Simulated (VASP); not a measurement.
# TmTaSe4 (F-43m) in VASP: a series of runs

Runs on TmTaSe4. Level: PBE. Tasks: single point, relaxation of cell and atoms.

Program: VASP 6.6.1. These are calculated values, not measurements. Logs are shortened: lines on timing, memory, paths and dates and some standing lists are left out, and cuts for length are marked.

## (1) The cell of the first run

Symmetry: F-43m, No. 216, cubic system. Conventional cell: a = 9.864 Å, b = 9.864 Å, c = 9.864 Å, α = 90.00°, β = 90.00°, γ = 90.00°. Within 5.4 Å of Tm (site symmetry -43m) lie 12 Se at 4.14 Å and 4 Ta at 4.27 Å. Ta (site symmetry -43m) has 4 Se at 2.36 Å within 3.1 Å. Within 3.2 Å of Se (site symmetry 3m) lie 1 Ta at 2.36 Å and 3 Se at 3.12 Å.

The cell was built from a structure type or drawn by symmetry, and may not be a known phase.

## (2) Single point, PBE

File INCAR:

```
PREC = Accurate ; ENCUT = 500
EDIFF = 1E-6 ; ISMEAR = 0
SIGMA = 0.1 ; LREAL = False
LASPH = True ; NELM = 200
ALGO = Normal ; ISIF = 2
LWAVE = False ; LCHARG = False
GGA = PE ; NBANDS = 31
GGA_COMPAT = False ; LMAXMIX = 6
```

File KPOINTS:

```
Automatic mesh
0
Gamma
  8 8 8
```

File POSCAR:

```
TmTaSe4
1.0
    0.0000000000      4.9319549087      4.9319549087
    4.9319549087      0.0000000000      4.9319549087
    4.9319549087      4.9319549087      0.0000000000
Tm Ta Se
1 1 4
Direct
    0.5000000000      0.5000000000      0.5000000000
    0.7500000000      0.7500000000      0.7500000000
    0.8883411235      0.3349766295      0.8883411235
    0.8883411235      0.8883411235      0.8883411235
    0.3349766295      0.8883411235      0.8883411235
    0.8883411235      0.8883411235      0.3349766295
```

Potentials or basis: VASP PAW PBE potentials, release 64 (Tm_3, Ta_pv, Se), 4f in core.

The run is started by

```bash
cat potpaw_PBE.64/Tm_3/POTCAR potpaw_PBE.64/Ta_pv/POTCAR potpaw_PBE.64/Se/POTCAR > POTCAR
mpirun -np 1 vasp_std > vasp.out
```

OUTCAR:

```text
PREC = Accurate
   ENCUT = 500
   EDIFF = 1E-6
   ISMEAR = 0
   LREAL = False
   LASPH = True
   NELM = 200
   ISIF = 2
   GGA = PE

 ion  position               nearest neighbor table
   1  0.500  0.500  0.500-
   2  0.750  0.750  0.750-   4 2.36   3 2.36   5 2.36   6 2.36
   3  0.888  0.335  0.888-   2 2.36
   4  0.888  0.888  0.888-   2 2.36
   5  0.335  0.888  0.888-   2 2.36
   6  0.888  0.888  0.335-   2 2.36

  LATTYP: Found a face centered cubic cell.
 ALAT       =     9.8639098174

  Lattice vectors:

 A1 = (   0.0000000000,   4.9319549087,   4.9319549087)
 A2 = (   4.9319549087,   0.0000000000,   4.9319549087)
 A3 = (   4.9319549087,   4.9319549087,   0.0000000000)

Analysis of symmetry for initial positions (statically):
=====================================================================
 Subroutine PRICEL returns:
 Original cell was already a primitive cell.

 Routine SETGRP: Setting up the symmetry group for a
 face centered cubic supercell.

 Subroutine GETGRP returns: Found 24 space group operations
 (whereof 24 operations were pure point group operations)
 out of a pool of 48 trial point group operations.

The static configuration has the point symmetry T_d .

Analysis of symmetry for dynamics (positions and initial velocities):
=====================================================================
 Subroutine PRICEL returns:
 Original cell was already a primitive cell.

 Routine SETGRP: Setting up the symmetry group for a
 face centered cubic supercell.

 Subroutine GETGRP returns: Found 24 space group operations
 (whereof 24 operations were pure point group operations)
 out of a pool of 48 trial point group operations.

The dynamic configuration has the point symmetry T_d .

 Subroutine INISYM returns: Found 24 space group operations
 (whereof 24 operations are pure point group operations),
 and found     1 'primitive' translations

----------------------------------------------------------------------------------------

                                     Primitive cell

  volume of cell :     239.9315

  direct lattice vectors                    reciprocal lattice vectors
     0.000000000  4.931954909  4.931954909    -0.101379678  0.101379678  0.101379678
     4.931954909  0.000000000  4.931954909     0.101379678 -0.101379678  0.101379678
     4.931954909  4.931954909  0.000000000     0.101379678  0.101379678 -0.101379678

  length of vectors
     6.974837521  6.974837521  6.974837521     0.175594753  0.175594753  0.175594753

  position of ions in fractional coordinates (direct lattice)
     0.500000000  0.500000000  0.500000000
     0.750000000  0.750000000  0.750000000
     0.888341123  0.334976629  0.888341123
     0.888341123  0.888341123  0.888341123
     0.334976629  0.888341123  0.888341123
     0.888341123  0.888341123  0.334976629

  ion indices of the primitive-cell ions
   primitive index   ion index
                 1           1
                 2           2
                 3           3
                 4           4
                 5           5
                 6           6

----------------------------------------------------------------------------------------

 KPOINTS: Automatic mesh

Automatic generation of k-mesh.
 Grid dimensions read from file:
 generate k-points for:    8    8    8

 Generating k-lattice:

  Cartesian coordinates                     Fractional coordinates (reciprocal lattice)
    -0.012672460  0.012672460  0.012672460     0.125000000  0.000000000  0.000000000
     0.012672460 -0.012672460  0.012672460     0.000000000  0.125000000  0.000000000
     0.012672460  0.012672460 -0.012672460     0.000000000  0.000000000  0.125000000

  Length of vectors
     0.021949344  0.021949344  0.021949344

  Shift w.r.t. Gamma in fractional coordinates (k-lattice)
     0.000000000  0.000000000  0.000000000

 Subroutine IBZKPT returns following result:
 ===========================================

 Found     29 irreducible k-points:

 Following reciprocal coordinates:
            Coordinates               Weight
  0.000000  0.000000  0.000000      1.000000
  0.125000  0.000000  0.000000      8.000000
  0.250000  0.000000  0.000000      8.000000
  0.375000  0.000000  0.000000      8.000000
  0.500000  0.000000  0.000000      4.000000
  0.125000  0.125000  0.000000      6.000000
[... 16 lines left out ...]
  0.500000  0.250000  0.125000     48.000000
 -0.375000  0.250000  0.125000     24.000000
 [... further k-points ...]
   k-points           NKPTS =     29   k-points in BZ     NKDIM =     29   number of bands    NBANDS=     31
   number of dos      NEDOS =    301   number of ions     NIONS =      6
   total plane-waves  NPLWV = 157464
   dimension x,y,z NGX =    54 NGY =   54 NGZ =   54
   dimension x,y,z NGXF=   108 NGYF=  108 NGZF=  108
   ions per type =               1   1   4
   NGX,Y,Z   is equivalent  to a cutoff of  12.87, 12.87, 12.87 a.u.
   NGXF,Y,Z  is equivalent  to a cutoff of  25.74, 25.74, 25.74 a.u.
 SYSTEM =  unknown system
   PREC   = accura    normal or accurate (medium, high low for compatibility)
   ISTART =      0    job   : 0-new  1-cont  2-samecut
   ICHARG =      2    charge: 1-file 2-atom 10-const
   ISPIN  =      1    spin polarized calculation?
   LNONCOLLINEAR =      F non collinear calculations
   LSORBIT =      F    spin-orbit coupling
   LASPH  =      T    aspherical Exc in radial PAW
   ENCUT  =  500.0 eV  36.75 Ry    6.06 a.u.  12.72 12.72 12.72*2*pi/ulx,y,z
   NELM   =    200;   NELMIN=  2; NELMDL= -5     # of ELM steps
   EDIFF  = 0.1E-05   stopping-criterion for ELM
   LREAL  =      F    real-space projection
   EDIFFG = 0.1E-04   stopping-criterion for IOM
   NSW    =      0    number of steps for IOM
   IBRION =     -1    ionic relax: 0-MD 1-quasi-New 2-CG
   NFREE  =      0    steps in history (QN), initial steepest desc. (CG)
   ISIF   =      2    stress and relaxation
   ISYM   =      2    0-nonsym 1-usesym 2-fastsym
   POTIM  = 0.5000    time-step for ionic-motion
   TEBEG  =    0.0;   TEEND  =   0.0 temperature during run
   PSTRESS=    0.0 pullay stress
   NELECT =      44.0000    total number of electrons
   NUPDOWN=      -1.0000    fix difference up-down
   EMIN   =  10.00;   EMAX   =-10.00  energy-range for DOS
   EFERMI =   0.00;   METHOD = LEGACY
   ISMEAR =     0;   SIGMA  =   0.10  broadening in eV -4-tet -1-fermi 0-gaus
   EFERMI_NEDOS =   21; number of points for ismear=-14 and -15
   IALGO  =     38    algorithm
   IMIX   =      4    mixing-type and parameters
     AMIX     =   0.40;   BMIX     =  1.00
     AMIX_MAG =   1.60;   BMIX_MAG =  1.00
  volume/ion in A,a.u.               =      39.99       269.86
  Fermi-wavevector in a.u.,A,eV,Ry     =   0.930101  1.757635 11.770227  0.865087
  Thomas-Fermi vector in A             =   2.056453
   LORBIT       =      0    0 simple, 1 ext, 2 COOP (PROOUT), +10 PAW based schemes
   GGA     = PE    functional components
   LHFCALC =     F    Hartree Fock is set to
   AEXX    =    0.0000 exact exchange contribution
   IVDW    =     0    specifies the selected vdW correction
   LEPSILON=     F    determine dielectric tensor
   LRPA    =     F    only Hartree local field effects (RPA)
 non-spin polarized calculation
 Gauss-broadening in eV      SIGMA  =   0.10
  energy-cutoff  :      500.00
  volume of cell :      239.93
 maximum number of plane-waves:      6116
 NGX is ok and might be reduce to    54
   NGX = 25   NGY = 25   NGZ = 25

 number of electron      44.0000000 magnetization

 Free energy of the ion-electron system (eV)
  ---------------------------------------------------
  ext. energy  EPLUGINS =         0.00000000
  ---------------------------------------------------
  free energy    TOTEN  =       -29.82992754 eV

  energy without entropy =      -29.80503877  energy(sigma->0) =      -29.81748315

 E-fermi :   0.7717     XC(G=0):  -7.4260

 val. band max:        0.7645912938   @ k =   0.2500   0.1250   0.0000
 cond. band min:       0.8056765558   @ k =   0.1250   0.1250   0.0000
 fundamental gap:      0.0410852619
 Fermi energy:         0.7716659441

 k-point     1 :       0.0000    0.0000    0.0000
  band No.  band energies     occupation
      1     -33.5244      2.00000
      2     -33.5244      2.00000
      3     -33.5244      2.00000
      4     -28.0993      2.00000
      5     -28.0993      2.00000
      6     -28.0993      2.00000
[... 23 lines left out ...]
     30       3.1240      0.00000
     31       3.8698      0.00000

 k-point     2 :       0.1250    0.0000    0.0000
  band No.  band energies     occupation
      1     -33.5244      2.00000
      2     -33.5244      2.00000
      3     -33.5244      2.00000
      4     -28.0993      2.00000
      5     -28.0993      2.00000
      6     -28.0993      2.00000
[... 23 lines left out ...]
     30       3.1758      0.00000
     31       3.7069      0.00000

 k-point     3 :       0.2500    0.0000    0.0000
  band No.  band energies     occupation
      1     -33.5244      2.00000
      2     -33.5244      2.00000
      3     -33.5244      2.00000
      4     -28.0993      2.00000
      5     -28.0993      2.00000
      6     -28.0993      2.00000
[... 23 lines left out ...]
     30       3.3225      0.00000
     31       3.3897      0.00000

 k-point     4 :       0.3750    0.0000    0.0000
  band No.  band energies     occupation
      1     -33.5245      2.00000
      2     -33.5244      2.00000
      3     -33.5244      2.00000
      4     -28.0993      2.00000
      5     -28.0993      2.00000
      6     -28.0993      2.00000
[... 635 lines left out ...]
     30       3.5338      0.00000
     31       3.6942      0.00000

 k-point    23 :       0.5000    0.2500    0.1250
  band No.  band energies     occupation
      1     -33.5245      2.00000
      2     -33.5244      2.00000
      3     -33.5244      2.00000
      4     -28.0993      2.00000
      5     -28.0993      2.00000
      6     -28.0993      2.00000
[... 23 lines left out ...]
     30       3.5326      0.00000
     31       3.7096      0.00000

 k-point    24 :      -0.3750    0.2500    0.1250
  band No.  band energies     occupation
      1     -33.5245      2.00000
      2     -33.5244      2.00000
      3     -33.5244      2.00000
      4     -28.0993      2.00000
      5     -28.0993      2.00000
      6     -28.0993      2.00000
[... 23 lines left out ...]
     30       3.5475      0.00000
     31       3.6996      0.00000

 [... further k-points ...]

------------------------ aborting loop because EDIFF is reached ----------------------------------------

  FORCE on cell =-STRESS in cart. coord.  units (eV):
  Direction    XX          YY          ZZ          XY          YZ          ZX
  --------------------------------------------------------------------------------------
  -------------------------------------------------------------------------------------
  Total        0.1547517      0.1547517      0.1547517      0.0000000      0.0000000      0.0000000
  in kB        1.0333765      1.0333765      1.0333765      0.0000000      0.0000000      0.0000000
  external PRESSURE =       1.0333765 kB  Pullay stress =       0.0000000 kB

 VOLUME and BASIS-vectors are now :
 -----------------------------------------------------------------------------
  energy-cutoff  :      500.00
  volume of cell :      239.93
      direct lattice vectors                 reciprocal lattice vectors
     0.000000000  4.931954909  4.931954909    -0.101379678  0.101379678  0.101379678
     4.931954909  0.000000000  4.931954909     0.101379678 -0.101379678  0.101379678
     4.931954909  4.931954909  0.000000000     0.101379678  0.101379678 -0.101379678

 POSITION                                       TOTAL-FORCE (eV/Angst)
 -----------------------------------------------------------------------------------
      4.93195      4.93195      4.93195        -0.000000     -0.000000     -0.000000
      7.39793      7.39793      7.39793        -0.000000     -0.000000     -0.000000
      6.03335      8.76252      6.03335        -0.027041      0.027041     -0.027041
      8.76252      8.76252      8.76252         0.027041      0.027041      0.027041
      8.76252      6.03335      6.03335         0.027041     -0.027041     -0.027041
      6.03335      6.03335      8.76252        -0.027041     -0.027041      0.027041
 -----------------------------------------------------------------------------------
    total drift:                               -0.000000     -0.000000     -0.000000

  FREE ENERGIE OF THE ION-ELECTRON SYSTEM (eV)
  ---------------------------------------------------
  free  energy   TOTEN  =       -29.8299275370 eV

  energy  without entropy=      -29.8050387656  energy(sigma->0) =      -29.81748315
```

Run time: 3.1 min. Hardware: 1 thread of Intel Xeon 6975P-C (Granite Rapids), shared host; peak memory 0.53 GiB.

What came out:

```
Free energy            : -29.8299 eV
Pressure               : 0.1 GPa
Largest force          : 0.047 eV/Å
Band gap on the k mesh : zero (bands 22 and 23 overlap by 0.35 eV)
```

Forces on the atoms (eV/Å):
```
Tm   0.000  0.000  0.000
Ta   0.000  0.000  0.000
Se  -0.027  0.027 -0.027
Se   0.027  0.027  0.027
Se   0.027 -0.027 -0.027
Se  -0.027 -0.027  0.027
```

Levels at points of the mesh, in eV from the Fermi level:
| k point | band 19 | band 20 | band 21 | band 22 | band 23 | band 24 | band 25 | band 26 |
| --- | --- | --- | --- | --- | --- | --- | --- | --- |
| (0.00, 0.00, 0.00) | -1.68 | -0.95 | 0.16 | 0.16 | 0.16 | 0.83 | 0.83 | 0.83 |
| (0.50, 0.00, 0.00) | -1.71 | -0.96 | -0.96 | 0.17 | 0.23 | 0.66 | 0.84 | 0.84 |
| (0.50, 0.50, 0.00) | -1.23 | -1.23 | -0.60 | -0.60 | 0.42 | 0.68 | 0.76 | 0.83 |

Caveat: spin-orbit coupling is left out, which moves the levels of the heavy elements; the 4f electrons are frozen in the core, so they carry no moment and show no levels; the run has no spin polarisation.

(Continued in part 2 of 2.)
